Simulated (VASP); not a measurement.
# TlRuS3 (Pm-3m) in VASP: single point with PBE

Aim: the single point of TlRuS3 with PBE.

Everything below comes from runs of VASP 6.6.1. Logs are shortened: lines on timing, memory, paths and dates and some standing lists are left out, and cuts for length are marked.

### Step 1. The cell of the first run

Symmetry: Pm-3m, No. 221, cubic system. The conventional cell has a = 4.552 Å, b = 4.552 Å, c = 4.552 Å, α = 90.00°, β = 90.00°, γ = 90.00°. Within 4.2 Å of Tl (site symmetry m-3m) lie 12 S at 3.22 Å and 8 Ru at 3.94 Å. Within 3.0 Å of Ru (site symmetry m-3m) lie 6 S at 2.28 Å. Within 3.0 Å of S (site symmetry 4/mmm) lie 2 Ru at 2.28 Å.

The cell was generated, and may not be a known phase.

### Step 2. Single point, PBE, collinear spin, ferromagnetic start

Contents of INCAR:

```
  ALGO = Normal
  EDIFF = 1E-6
  ENCUT = 500
  GGA = PE
  GGA_COMPAT = False
  ISIF = 2
  ISMEAR = 0
  ISPIN = 2
  LASPH = True
  LCHARG = True
  LELF = True
  LMAXMIX = 4
  LORBIT = 11
  LREAL = False
  LVHAR = True
  LWAVE = False
  MAGMOM = 0 1 0 0 0
  NBANDS = 34
  NELM = 200
  PREC = Accurate
  SIGMA = 0.1
```

Contents of KPOINTS:

```
k-points
0
Gamma
  4 4 4
```

Contents of POSCAR:

```
TlRuS3
1.0
    4.5516205100      0.0000000000      0.0000000000
    0.0000000000      4.5516205100      0.0000000000
    0.0000000000      0.0000000000      4.5516205100
Tl Ru S
1 1 3
Direct
    0.5000000000      0.5000000000      0.5000000000
    0.0000000000      0.0000000000      0.0000000000
    0.5000000000      0.0000000000      0.0000000000
    0.0000000000      0.5000000000      0.0000000000
    0.0000000000      0.0000000000      0.5000000000
```

Potentials or basis: VASP PAW PBE potentials, release 64 (Tl_d, Ru_pv, S).

Started as:

```sh
$ cat potpaw_PBE.64/Tl_d/POTCAR potpaw_PBE.64/Ru_pv/POTCAR potpaw_PBE.64/S/POTCAR > POTCAR
$ mpirun -np 1 vasp_std > vasp.out
```

OUTCAR:

```text
EDIFF = 1E-6
   ENCUT = 500
   GGA = PE
   ISIF = 2
   ISMEAR = 0
   ISPIN = 2
   LASPH = True
   LORBIT = 11
   LREAL = False
   NELM = 200
   PREC = Accurate

 ion  position               nearest neighbor table
   1  0.500  0.500  0.500-   3 3.22   4 3.22   5 3.22   3 3.22   4 3.22   3 3.22   5 3.22   3 3.22
                             4 3.22   5 3.22   4 3.22   5 3.22
   2  0.000  0.000  0.000-   3 2.28   4 2.28   5 2.28   5 2.28   4 2.28   3 2.28
   3  0.500  0.000  0.000-   2 2.28   2 2.28   1 3.22   1 3.22   1 3.22   1 3.22
   4  0.000  0.500  0.000-   2 2.28   2 2.28   1 3.22   1 3.22   1 3.22   1 3.22
   5  0.000  0.000  0.500-   2 2.28   2 2.28   1 3.22   1 3.22   1 3.22   1 3.22

  LATTYP: Found a simple cubic cell.
 ALAT       =     4.5516205100

  Lattice vectors:

 A1 = (   4.5516205100,   0.0000000000,   0.0000000000)
 A2 = (   0.0000000000,   4.5516205100,   0.0000000000)
 A3 = (   0.0000000000,   0.0000000000,   4.5516205100)

Analysis of symmetry for initial positions (statically):
=====================================================================
 Subroutine PRICEL returns:
 Original cell was already a primitive cell.

 Routine SETGRP: Setting up the symmetry group for a
 simple cubic supercell.

 Subroutine GETGRP returns: Found 48 space group operations
 (whereof 48 operations were pure point group operations)
 out of a pool of 48 trial point group operations.

The static configuration has the point symmetry O_h .

Analysis of symmetry for dynamics (positions and initial velocities):
=====================================================================
 Subroutine PRICEL returns:
 Original cell was already a primitive cell.

 Routine SETGRP: Setting up the symmetry group for a
 simple cubic supercell.

 Subroutine GETGRP returns: Found 48 space group operations
 (whereof 48 operations were pure point group operations)
 out of a pool of 48 trial point group operations.

The dynamic configuration has the point symmetry O_h .

Analysis of structural, dynamic, and magnetic symmetry:
=====================================================================
 Subroutine PRICEL returns:
 Original cell was already a primitive cell.

 Routine SETGRP: Setting up the symmetry group for a
 simple cubic supercell.

 Subroutine GETGRP returns: Found 48 space group operations
 (whereof 48 operations were pure point group operations)
 out of a pool of 48 trial point group operations.
[... 121 lines left out ...]
   LEPSILON=     F    determine dielectric tensor
   LRPA    =     F    only Hartree local field effects (RPA)
 spin polarized calculation
 Gauss-broadening in eV      SIGMA  =   0.10
  energy-cutoff  :      500.00
  volume of cell :       94.30
 maximum number of plane-waves:      2440
 NGX is ok and might be reduce to    36
   NGX = 17   NGY = 17   NGZ = 17

 number of electron      45.0000001 magnetization      -0.0028700

 number of electron      45.0000001 magnetization       0.0002193

 Free energy of the ion-electron system (eV)
  ---------------------------------------------------
  ext. energy  EPLUGINS =         0.00000000
  ---------------------------------------------------
  free energy    TOTEN  =       -22.75711056 eV

  energy without entropy =      -22.73255042  energy(sigma->0) =      -22.74483049

 E-fermi :   6.8847     XC(G=0): -10.8472

 val. band max:        6.8529926456   @ k =   0.5000   0.0000   0.0000
 cond. band min:       6.9823805980   @ k =   0.5000   0.5000   0.2500
 fundamental gap:      0.1293879524
 Fermi energy:         6.8847269426

 spin component 1

 k-point     1 :       0.0000    0.0000    0.0000
  band No.  band energies     occupation
      1     -36.5553      1.00000
      2     -36.5553      1.00000
      3     -36.5553      1.00000
      4      -7.5745      1.00000
      5      -5.6893      1.00000
      6      -5.6893      1.00000
[... 359 lines left out ...]
     33      16.2564      0.00000
     34      16.2564      0.00000
 Fermi energy:         6.8847269426

 spin component 2

 k-point     1 :       0.0000    0.0000    0.0000
  band No.  band energies     occupation
      1     -36.5553      1.00000
      2     -36.5553      1.00000
      3     -36.5553      1.00000
      4      -7.5745      1.00000
      5      -5.6893      1.00000
      6      -5.6893      1.00000
[... 359 lines left out ...]
     33      16.2565      0.00000
     34      16.2565      0.00000

------------------------ aborting loop because EDIFF is reached ----------------------------------------

  FORCE on cell =-STRESS in cart. coord.  units (eV):
  Direction    XX          YY          ZZ          XY          YZ          ZX
  --------------------------------------------------------------------------------------
  -------------------------------------------------------------------------------------
  Total        6.2893456      6.2893456      6.2893456     -0.0000000      0.0000000      0.0000000
  in kB      106.8606725    106.8606725    106.8606725     -0.0000000      0.0000000      0.0000000
  external PRESSURE =     106.8606725 kB  Pullay stress =       0.0000000 kB

 VOLUME and BASIS-vectors are now :
 -----------------------------------------------------------------------------
  energy-cutoff  :      500.00
  volume of cell :       94.30
      direct lattice vectors                 reciprocal lattice vectors
     4.551620510  0.000000000  0.000000000     0.219701972  0.000000000  0.000000000
     0.000000000  4.551620510  0.000000000     0.000000000  0.219701972  0.000000000
     0.000000000  0.000000000  4.551620510     0.000000000  0.000000000  0.219701972

 POSITION                                       TOTAL-FORCE (eV/Angst)
 -----------------------------------------------------------------------------------
      2.27581      2.27581      2.27581         0.000000      0.000000      0.000000
      0.00000      0.00000      0.00000         0.000000      0.000000      0.000000
      2.27581      0.00000      0.00000         0.000000      0.000000      0.000000
      0.00000      2.27581      0.00000         0.000000      0.000000      0.000000
      0.00000      0.00000      2.27581         0.000000      0.000000      0.000000
 -----------------------------------------------------------------------------------
    total drift:                                0.000000      0.000000      0.000000

  FREE ENERGIE OF THE ION-ELECTRON SYSTEM (eV)
  ---------------------------------------------------
  free  energy   TOTEN  =       -22.7571105623 eV

  energy  without entropy=      -22.7325504225  energy(sigma->0) =      -22.74483049

 total charge

# of ion       s       p       d       tot
------------------------------------------
    1        1.214   0.215   9.680  11.109
    2        0.329   6.343   6.064  12.736
    3        1.362   2.335   0.000   3.697
    4        1.362   2.335   0.000   3.697
    5        1.362   2.335   0.000   3.697
--------------------------------------------------
tot          5.630  13.563  15.744  34.937

 magnetization (x)

# of ion       s       p       d       tot
------------------------------------------
    1        0.000   0.000   0.000   0.000
    2       -0.000   0.000   0.000   0.000
    3        0.000   0.000   0.000   0.000
    4        0.000   0.000   0.000   0.000
    5        0.000   0.000   0.000   0.000
--------------------------------------------------
tot          0.000   0.000   0.000   0.000
```

OSZICAR:

```text
N       E                     dE             d eps       ncg     rms          rms(c)
DAV:   1     0.312027622079E+03    0.31203E+03   -0.23089E+04  1440   0.121E+03
DAV:   2    -0.954641135135E+01   -0.32157E+03   -0.30757E+03  1560   0.310E+02
DAV:   3    -0.248260983555E+02   -0.15280E+02   -0.14947E+02  1676   0.622E+01
DAV:   4    -0.250419508307E+02   -0.21585E+00   -0.21556E+00  1628   0.775E+00
DAV:   5    -0.250468129912E+02   -0.48622E-02   -0.48614E-02  1670   0.114E+00    0.259E+01
DAV:   6    -0.268350771251E+02   -0.17883E+01   -0.54326E+01  1438   0.294E+01    0.242E+01
DAV:   7    -0.227484731201E+02    0.40866E+01   -0.12987E+01  1448   0.247E+01    0.834E+00
DAV:   8    -0.227705345577E+02   -0.22061E-01   -0.72830E-01  1552   0.330E+00    0.365E+00
DAV:   9    -0.227569242727E+02    0.13610E-01   -0.66600E-02  1606   0.150E+00    0.762E-01
DAV:  10    -0.227570624242E+02   -0.13815E-03   -0.38779E-03  1646   0.352E-01    0.292E-01
DAV:  11    -0.227570686502E+02   -0.62261E-05   -0.68863E-04  1544   0.144E-01    0.810E-02
DAV:  12    -0.227571066213E+02   -0.37971E-04   -0.14700E-04  1498   0.714E-02    0.361E-02
DAV:  13    -0.227571095708E+02   -0.29494E-05   -0.21654E-05  1640   0.294E-02    0.112E-02
DAV:  14    -0.227571105623E+02   -0.99153E-06   -0.21759E-06  1284   0.842E-03
   1 F= -.22757111E+02 E0= -.22744830E+02  d E =-.245601E-01  mag=     0.0001
```

stdout:

```text
POSCAR found type information on POSCAR TlRuS
 POSCAR found :  3 types and       5 ions
 scaLAPACK will be used
 LDA part: xc-table for (Slater+PW92), standard interpolation
 POSCAR, INCAR and KPOINTS ok, starting setup
 FFT: planning ... GRIDC
 FFT: planning ... GRID_SOFT
 FFT: planning ... GRID
 WAVECAR not read
 entering main loop
```

It took 55 s on 1 thread of Intel Xeon 8481C, shared host; peak memory 0.26 GiB.

Results:

```
Free energy                                           : -22.7571 eV
Pressure                                              : 10.7 GPa
Net moment                                            : 0.00 μB per cell
Valence electrons inside the program's atomic spheres : Tl 11.11; Ru 12.74; S 3.70
```

Levels at points of the mesh, in eV from the Fermi level:
Spin up:
| k point | band 18 | band 19 | band 20 | band 21 | band 22 | band 23 | band 24 | band 25 | band 26 | band 27 |
| --- | --- | --- | --- | --- | --- | --- | --- | --- | --- | --- |
| (0.00, 0.00, 0.00) | -2.78 | -1.47 | -1.47 | -1.47 | -0.79 | -0.79 | -0.72 | -0.72 | -0.72 | 6.02 |
| (0.50, 0.00, 0.00) | -2.77 | -1.90 | -0.77 | -0.74 | -0.74 | -0.03 | 0.25 | 0.25 | 1.47 | 3.45 |
| (0.50, 0.50, 0.00) | -2.88 | -2.88 | -2.72 | 0.29 | 0.47 | 0.55 | 0.55 | 1.06 | 2.96 | 5.30 |
| (0.50, 0.50, 0.50) | -4.66 | -0.22 | -0.22 | -0.22 | 0.25 | 0.25 | 0.25 | 6.30 | 6.30 | 7.05 |
Spin down:
| k point | band 18 | band 19 | band 20 | band 21 | band 22 | band 23 | band 24 | band 25 | band 26 | band 27 |
| --- | --- | --- | --- | --- | --- | --- | --- | --- | --- | --- |
| (0.00, 0.00, 0.00) | -2.78 | -1.47 | -1.47 | -1.47 | -0.79 | -0.79 | -0.72 | -0.72 | -0.72 | 6.02 |
| (0.50, 0.00, 0.00) | -2.77 | -1.90 | -0.77 | -0.74 | -0.74 | -0.03 | 0.25 | 0.25 | 1.47 | 3.45 |
| (0.50, 0.50, 0.00) | -2.88 | -2.88 | -2.72 | 0.29 | 0.47 | 0.55 | 0.55 | 1.06 | 2.96 | 5.30 |
| (0.50, 0.50, 0.50) | -4.66 | -0.22 | -0.22 | -0.22 | 0.25 | 0.25 | 0.25 | 6.30 | 6.30 | 7.05 |

Caveat: the cell stands under pressure; spin-orbit coupling is left out, which moves the levels of the heavy elements.
